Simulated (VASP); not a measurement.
# Pt (R-3m) in VASP: a series of runs

Pt is run at these levels: PBE; tasks: single point.

Everything below comes from runs of VASP 6.6.1. Logs are shortened: lines on timing, memory, paths and dates and some standing lists are left out, and cuts for length are marked.

### 1 The cell of the first run

Symmetry: R-3m, No. 166, trigonal system. Conventional cell: a = 2.512 Å, b = 2.512 Å, c = 7.701 Å, α = 90.00°, β = 90.00°, γ = 120.00°. Within 3.3 Å of Pt (site symmetry -3m) lie 12 Pt at 2.51 to 2.95 Å.

### 2 Single point, PBE

The input, INCAR:

```
SYSTEM = Pt
ALGO = Normal
EDIFF = 1E-6
ENCUT = 520
GGA = PE
ISIF = 2
ISMEAR = 0
LASPH = .TRUE.
LCHARG = .FALSE.
LREAL = .FALSE.
LWAVE = .FALSE.
NBANDS = 11
NELM = 80
PREC = Accurate
SIGMA = 0.15
```

The input, KPOINTS:

```
k-points
0
G
  20 20 20
  0 0 0
```

The input, POSCAR:

```
Pt
1.0
    0.2977447067      2.0742881235      2.0742881235
    2.0742881235      0.2977447067      2.0742881235
    2.0742881235      2.0742881235      0.2977447067
Pt
1
Direct
    0.0000000000      0.0000000000      0.0000000000
```

Potentials or basis: VASP PAW PBE potentials, release 64 (Pt).

Launch:

```console
$ cat potpaw_PBE.64/Pt/POTCAR > POTCAR
$ mpirun -np 1 vasp_std > vasp.out
```

OUTCAR:

```text
SYSTEM = Pt
   EDIFF = 1E-6
   ENCUT = 520
   GGA = PE
   ISIF = 2
   ISMEAR = 0
   LASPH = .TRUE.
   LREAL = .FALSE.
   NELM = 80
   PREC = Accurate

 ion  position               nearest neighbor table
   1  0.000  0.000  0.000-

  LATTYP: Found a trigonal (rhomboedric) cell.
 ALAT       =     2.9485580118
 COS(alpha) =     0.6369785412

  Lattice vectors:

 A1 = (   0.2977447067,   2.0742881235,   2.0742881235)
 A2 = (   2.0742881235,   0.2977447067,   2.0742881235)
 A3 = (   2.0742881235,   2.0742881235,   0.2977447067)

Analysis of symmetry for initial positions (statically):
=====================================================================
 Subroutine PRICEL returns:
 Original cell was already a primitive cell.

 Routine SETGRP: Setting up the symmetry group for a
 trigonal (rhombohedral) supercell.

 Subroutine GETGRP returns: Found 12 space group operations
 (whereof 12 operations were pure point group operations)
 out of a pool of 12 trial point group operations.

The static configuration has the point symmetry D_3d.

Analysis of symmetry for dynamics (positions and initial velocities):
=====================================================================
 Subroutine PRICEL returns:
 Original cell was already a primitive cell.

 Routine SETGRP: Setting up the symmetry group for a
 trigonal (rhombohedral) supercell.

 Subroutine GETGRP returns: Found 12 space group operations
 (whereof 12 operations were pure point group operations)
 out of a pool of 12 trial point group operations.

The dynamic configuration has the point symmetry D_3d.

 Subroutine INISYM returns: Found 12 space group operations
 (whereof 12 operations are pure point group operations),
 and found     1 'primitive' translations

----------------------------------------------------------------------------------------

                                     Primitive cell

  volume of cell :      14.0331

  direct lattice vectors                    reciprocal lattice vectors
     0.297744707  2.074288124  2.074288124    -0.300292207  0.262598624  0.262598624
     2.074288124  0.297744707  2.074288124     0.262598624 -0.300292207  0.262598624
     2.074288124  2.074288124  0.297744707     0.262598624  0.262598624 -0.300292207

  length of vectors
     2.948558012  2.948558012  2.948558012     0.477589242  0.477589242  0.477589242

  position of ions in fractional coordinates (direct lattice)
[... 83 lines left out ...]
   ISIF   =      2    stress and relaxation
   ISYM   =      2    0-nonsym 1-usesym 2-fastsym
   POTIM  = 0.5000    time-step for ionic-motion
   TEBEG  =    0.0;   TEEND  =   0.0 temperature during run
   PSTRESS=    0.0 pullay stress
   NELECT =      10.0000    total number of electrons
   NUPDOWN=      -1.0000    fix difference up-down
   EMIN   =  10.00;   EMAX   =-10.00  energy-range for DOS
   EFERMI =   0.00;   METHOD = LEGACY
   ISMEAR =     0;   SIGMA  =   0.15  broadening in eV -4-tet -1-fermi 0-gaus
   EFERMI_NEDOS =   21; number of points for ismear=-14 and -15
   IALGO  =     38    algorithm
   IMIX   =      4    mixing-type and parameters
     AMIX     =   0.40;   BMIX     =  1.00
     AMIX_MAG =   1.60;   BMIX_MAG =  1.00
  volume/ion in A,a.u.               =      14.03        94.70
  Fermi-wavevector in a.u.,A,eV,Ry     =   1.462258  2.763267 29.091957  2.138199
  Thomas-Fermi vector in A             =   2.578493
   LORBIT       =      0    0 simple, 1 ext, 2 COOP (PROOUT), +10 PAW based schemes
   GGA     = PE    functional components
   LHFCALC =     F    Hartree Fock is set to
   AEXX    =    0.0000 exact exchange contribution
   IVDW    =     0    specifies the selected vdW correction
   LEPSILON=     F    determine dielectric tensor
   LRPA    =     F    only Hartree local field effects (RPA)
 non-spin polarized calculation
 Gauss-broadening in eV      SIGMA  =   0.15
  energy-cutoff  :      520.00
  volume of cell :       14.03
 maximum number of plane-waves:       396
 NGX is ok and might be reduce to    24

 number of electron      10.0000000 magnetization

 Free energy of the ion-electron system (eV)
  ---------------------------------------------------
  ext. energy  EPLUGINS =         0.00000000
  ---------------------------------------------------
  free energy    TOTEN  =        -5.47259468 eV

  energy without entropy =       -5.45833896  energy(sigma->0) =       -5.46546682

 E-fermi :  12.5771     XC(G=0): -13.8604

 val. band max:       12.5749208631   @ k =   0.5000   0.3500   0.0500
 cond. band min:      12.5829370046   @ k =   0.4500   0.4000   0.0500
 fundamental gap:      0.0080161414
 Fermi energy:        12.5771002700

 k-point     1 :       0.0000    0.0000    0.0000
  band No.  band energies     occupation
      1       1.5831      2.00000
      2       6.6795      2.00000
      3       8.4620      2.00000
      4       8.4620      2.00000
      5      11.7518      2.00000
      6      11.7518      2.00000
      7      25.2585      0.00000
      8      29.6263      0.00000
      9      35.5432      0.00000
     10      35.5432      0.00000
     11      37.7737      0.00000
[... 309 lines left out ...]
 k-point    24 :      -0.3500    0.0500    0.0000
  band No.  band energies     occupation
      1       4.5357      2.00000
      2       7.2513      2.00000
      3       9.6476      2.00000
      4      10.1833      2.00000
      5      11.0547      2.00000
      6      13.3442      0.00000
      7      23.6413      0.00000
      8      27.8813      0.00000
      9      31.7365      0.00000
     10      35.1130      0.00000
     11      37.2880      0.00000

 [... further k-points ...]

------------------------ aborting loop because EDIFF is reached ----------------------------------------

  FORCE on cell =-STRESS in cart. coord.  units (eV):
  Direction    XX          YY          ZZ          XY          YZ          ZX
  --------------------------------------------------------------------------------------
  -------------------------------------------------------------------------------------
  Total        5.1530317      5.1530317      5.1530317     -2.3842132     -2.3842132     -2.3842132
  in kB      588.3299265    588.3299265    588.3299265   -272.2094594   -272.2094594   -272.2094594
  external PRESSURE =     588.3299265 kB  Pullay stress =       0.0000000 kB

 VOLUME and BASIS-vectors are now :
 -----------------------------------------------------------------------------
  energy-cutoff  :      520.00
  volume of cell :       14.03
      direct lattice vectors                 reciprocal lattice vectors
     0.297744707  2.074288124  2.074288124    -0.300292207  0.262598624  0.262598624
     2.074288124  0.297744707  2.074288124     0.262598624 -0.300292207  0.262598624
     2.074288124  2.074288124  0.297744707     0.262598624  0.262598624 -0.300292207

 POSITION                                       TOTAL-FORCE (eV/Angst)
 -----------------------------------------------------------------------------------
      0.00000      0.00000      0.00000        -0.000000      0.000000     -0.000000
 -----------------------------------------------------------------------------------
    total drift:                               -0.000000     -0.000000     -0.000000

  FREE ENERGIE OF THE ION-ELECTRON SYSTEM (eV)
  ---------------------------------------------------
  free  energy   TOTEN  =        -5.4725946845 eV

  energy  without entropy=       -5.4583389602  energy(sigma->0) =       -5.46546682
```

It took 1.7 min on 1 thread of Intel Xeon Platinum 8259CL at 2.50GHz (Skylake/Cascade Lake), shared host; peak memory 0.25 GiB.

Results:

* Free energy: -5.4726 eV
* Pressure: 58.8 GPa
* Band gap on the k mesh: zero (bands 5 and 6 overlap by 3.15 eV)

Caveat: the cell stands under pressure; spin-orbit coupling is left out, which moves the levels of the heavy elements.

### 3 Single point, PBE

The input, INCAR:

```
SYSTEM = Pt
ALGO = Fast
EDIFF = 1E-6
ENCUT = 520
GGA = PE
ISIF = 2
ISMEAR = 0
LASPH = .True.
LCHARG = .True.
LELF = .True.
LREAL = .False.
LVHAR = .True.
LWAVE = .False.
NBANDS = 11
NELM = 80
PREC = Accurate
SIGMA = 0.15
```

The input, KPOINTS:

```
k-points
0
Gamma
  20 20 20
  0 0 0
```

The input, POSCAR:

```
Pt
1.0
   -0.2977447067      1.7765434168      1.7765434168
    1.7765434168     -0.2977447067      1.7765434168
    1.7765434168      1.7765434168     -0.2977447067
Pt
1
Direct
    0.0000000000      0.0000000000      0.0000000000
```

Potentials or basis: VASP PAW PBE potentials, release 64 (Pt).

Launch:

```console
$ cat potpaw_PBE.64/Pt/POTCAR > POTCAR
$ mpirun -np 1 vasp_std > vasp.out
```

It took 1.8 min on 1 thread of Intel Xeon Platinum 8259CL at 2.50GHz (Skylake/Cascade Lake), shared host; peak memory 0.23 GiB.

The run converged. Its results:

```
Free energy            : -5.5164 eV
Pressure               : 55.5 GPa
Band gap on the k mesh : zero (bands 5 and 6 overlap by 4.30 eV)
```

Stress tensor (GPa, compression positive):
```
55.51 18.29 18.29
18.29 55.51 18.29
18.29 18.29 55.51
```

Levels at points of the mesh, in eV from the Fermi level:
```tsv
k point	band 3	band 4	band 5	band 6	band 7	band 8
(0.00, 0.00, 0.00)	-5.79	-1.56	-0.82	-0.82	14.48	18.18
(0.50, 0.00, 0.00)	-1.66	-1.09	-1.03	0.03	6.38	15.50
(0.50, 0.50, 0.00)	-0.44	0.03	1.90	2.27	9.08	10.74
(0.50, 0.50, 0.50)	-4.91	1.51	1.51	2.47	10.99	12.40
```

Caveat: the cell stands under pressure; spin-orbit coupling is left out, which moves the levels of the heavy elements.

### 4 Single point, PBE

This run uses another cell than the first one, of 14.16 Å³/atom.

The input, INCAR:

```
  PREC = Accurate
  ENCUT = 520
  EDIFF = 1E-6
  ISMEAR = 0
  SIGMA = 0.15
  LREAL = F
  LASPH = T
  NELM = 60
  ALGO = Normal
  ISIF = 2
  LWAVE = F
  LCHARG = F
  GGA = PE
  NBANDS = 11
```

The input, KPOINTS:

```
regular mesh
0
Gamma
  20 20 20
```

The input, POSCAR:

```
Pt
1.0
   -0.1984964712      1.8261675346      1.8261675346
    1.8261675346     -0.1984964712      1.8261675346
    1.8261675346      1.8261675346     -0.1984964712
Pt
1
Direct
    0.0000000000      0.0000000000      0.0000000000
```

Launch:

```console
$ cat potpaw_PBE.64/Pt/POTCAR > POTCAR
$ mpirun -np 1 vasp_std > vasp.out
```

Run time: 92 s. Hardware: 1 thread of Intel Xeon Platinum 8259CL at 2.50GHz (Skylake/Cascade Lake), shared host; peak memory 0.23 GiB.

It converged, with:

- Free energy: -5.7925 eV
- Pressure: 40.5 GPa
- Band gap on the k mesh: zero (bands 5 and 6 overlap by 3.57 eV)

Stress tensor (GPa, compression positive):
```
40.46 13.00 13.00
13.00 40.46 13.00
13.00 13.00 40.46
```

Levels at points of the mesh, in eV from the Fermi level:
```csv
k point,band 3,band 4,band 5,band 6,band 7,band 8
"(0.00, 0.00, 0.00)",-5.17,-2.54,-1.32,-1.32,14.38,18.47
"(0.50, 0.00, 0.00)",-2.63,-1.03,-0.70,0.23,6.08,14.75
"(0.50, 0.50, 0.00)",-0.29,0.30,1.26,1.93,9.81,10.06
"(0.50, 0.50, 0.50)",-4.61,0.82,0.82,1.16,9.10,12.91
```

Caveat: the cell stands under pressure; spin-orbit coupling is left out, which moves the levels of the heavy elements.

### 5 Single point, PBE

This run uses another cell than the first one, of 14.17 Å³/atom.

The input, INCAR:

```
SYSTEM = Pt
  ALGO = Fast
  EDIFF = 1E-6
  ENCUT = 520
  GGA = PE
  ISIF = 2
  ISMEAR = 0
  LASPH = .TRUE.
  LCHARG = .TRUE.
  LELF = .TRUE.
  LREAL = .FALSE.
  LVHAR = .TRUE.
  LWAVE = .FALSE.
  NBANDS = 11
  NELM = 60
  PREC = Accurate
  SIGMA = 0.15
```

The input, KPOINTS:

```
k-points
0
G
  20 20 20
  0 0 0
```

The input, POSCAR:

```
Pt
1.0
    0.1984964712      2.0246640057      2.0246640057
    2.0246640057      0.1984964712      2.0246640057
    2.0246640057      2.0246640057      0.1984964712
Pt
1
Direct
    0.0000000000      0.0000000000      0.0000000000
```

Potentials or basis: VASP PAW PBE potentials, release 64 (Pt).

Launch:

```console
$ cat potpaw_PBE.64/Pt/POTCAR > POTCAR
$ mpirun -np 1 vasp_std > vasp.out
```

OUTCAR:

```text
SYSTEM = Pt
   EDIFF = 1E-6
   ENCUT = 520
   GGA = PE
   ISIF = 2
   ISMEAR = 0
   LASPH = .TRUE.
   LREAL = .FALSE.
   NELM = 60
   PREC = Accurate

 ion  position               nearest neighbor table
   1  0.000  0.000  0.000-

  LATTYP: Found a trigonal (rhomboedric) cell.
 ALAT       =     2.8701793535
 COS(alpha) =     0.5951788789

  Lattice vectors:

 A1 = (   0.1984964712,   2.0246640057,   2.0246640057)
[... 517 lines left out ...]
     10      34.3222      0.00000
     11      37.5333      0.00000

 [... further k-points ...]

------------------------ aborting loop because EDIFF is reached ----------------------------------------

  FORCE on cell =-STRESS in cart. coord.  units (eV):
  Direction    XX          YY          ZZ          XY          YZ          ZX
  --------------------------------------------------------------------------------------
  -------------------------------------------------------------------------------------
  Total        3.6507335      3.6507335      3.6507335     -1.3905223     -1.3905223     -1.3905223
  in kB      412.8981327    412.8981327    412.8981327   -157.2681384   -157.2681384   -157.2681384
  external PRESSURE =     412.8981327 kB  Pullay stress =       0.0000000 kB

 VOLUME and BASIS-vectors are now :
 -----------------------------------------------------------------------------
  energy-cutoff  :      520.00
  volume of cell :       14.17
      direct lattice vectors                 reciprocal lattice vectors
     0.198496471  2.024664006  2.024664006    -0.286591715  0.261003169  0.261003169
     2.024664006  0.198496471  2.024664006     0.261003169 -0.286591715  0.261003169
     2.024664006  2.024664006  0.198496471     0.261003169  0.261003169 -0.286591715

 POSITION                                       TOTAL-FORCE (eV/Angst)
 -----------------------------------------------------------------------------------
      0.00000      0.00000      0.00000         0.000000     -0.000000      0.000000
 -----------------------------------------------------------------------------------
    total drift:                               -0.000000      0.000000      0.000000

  FREE ENERGIE OF THE ION-ELECTRON SYSTEM (eV)
  ---------------------------------------------------
  free  energy   TOTEN  =        -5.7881086947 eV

  energy  without entropy=       -5.7735570064  energy(sigma->0) =       -5.78083285
```

OSZICAR:

```text
N       E                     dE             d eps       ncg     rms          rms(c)
DAV:   1     0.408742318913E+02    0.40874E+02   -0.54402E+03 17454   0.853E+02
DAV:   2    -0.551848075340E+01   -0.46393E+02   -0.44590E+02 19607   0.181E+02
DAV:   3    -0.615172215170E+01   -0.63324E+00   -0.62898E+00 20337   0.200E+01
DAV:   4    -0.615420676726E+01   -0.24846E-02   -0.24844E-02 19861   0.146E+00
DAV:   5    -0.615422575286E+01   -0.18986E-04   -0.18986E-04 20354   0.118E-01    0.160E+01
RMM:   6    -0.584140758813E+01    0.31282E+00   -0.26073E-01 17378   0.444E+00    0.864E+00
RMM:   7    -0.579226613523E+01    0.49141E-01   -0.78810E-02 18426   0.261E+00    0.245E+00
RMM:   8    -0.578828496635E+01    0.39812E-02   -0.10597E-02 18616   0.927E-01    0.508E-01
RMM:   9    -0.578809363630E+01    0.19133E-03   -0.82512E-04 20534   0.248E-01    0.880E-02
RMM:  10    -0.578810598492E+01   -0.12349E-04   -0.13569E-04 20743   0.891E-02    0.698E-02
RMM:  11    -0.578810937085E+01   -0.33859E-05   -0.26340E-05 21055   0.342E-02    0.138E-02
RMM:  12    -0.578810869466E+01    0.67619E-06   -0.71476E-06 19032   0.206E-02
   1 F= -.57881087E+01 E0= -.57808329E+01  d E =-.145517E-01
```

Run time: 1.9 min. Hardware: 1 thread of Intel Xeon Platinum 8259CL at 2.50GHz (Skylake/Cascade Lake), shared host; peak memory 0.25 GiB.

What came out:

| Item | Value |
| --- | --- |
| Free energy | -5.7881 eV |
| Pressure | 41.3 GPa |
| Band gap on the k mesh | zero (bands 5 and 6 overlap by 2.83 eV) |

Caveat: the cell stands under pressure; spin-orbit coupling is left out, which moves the levels of the heavy elements.

### 6 The runs side by side

| cell | gap on the mesh (eV) | pressure (GPa) |
| --- | --- | --- |
| a = 2.949 Å, angles 50.4°, 1 atom | none | 58.8 |
| a = 2.530 Å, angles 70.9°, 1 atom | none | 55.5 |
| a = 2.590 Å, angles 67.1°, 1 atom | none | 40.5 |
| a = 2.870 Å, angles 53.5°, 1 atom | none | 41.3 |

Alike in all rows: task single point; level PBE; potentials or basis VASP PAW PBE potentials, release 64 (Pt); no spin polarisation; k mesh 20 × 20 × 20; cutoff (eV) 520; smearing gaussian 0.15 eV.

Caveats: the cell stands under pressure; spin-orbit coupling is left out, which moves the levels of the heavy elements.

Absolute energies hang on the potentials; compare differences alone.
